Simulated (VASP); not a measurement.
Pd, 1 atom in the cell. The structure is cubic, space group Fm-3m (No. 225). The conventional cell has a = 3.986 Å, b = 3.986 Å, c = 3.986 Å, α = 90.00°, β = 90.00°, γ = 90.00°. Pd (site symmetry m-3m) has 12 Pd at 2.82 Å within 3.7 Å. 

- Program: VASP 6.6.1
- Task: single point
- Functional: RPBE
- Potentials or basis: VASP PAW PBE potentials, release 64 (Pd)
- Cutoff: 500 eV
- k mesh: 8 × 8 × 8
- Occupations: gaussian, width 0.1 eV
- Spin: no spin polarisation
- Dipole correction: no
- Further INCAR settings: ALGO = Normal; EDIFF = 1e-06; NBANDS = 11

Potentials or basis: VASP PAW PBE potentials, release 64 (Pd).

Run with:

```console
$ cat potpaw_PBE.64/Pd/POTCAR > POTCAR
$ mpirun -np 1 vasp_std > vasp.out
```

Hardware: 1 thread of Intel Xeon 8481C, on a shared host.

**Question.** How long does it take, and how much memory?

**Answer.** It took 3.8 s on 1 thread of Intel Xeon 8481C, on a shared host, peak memory 0.14 GiB. Counts: scf iterations 11, k points 29.
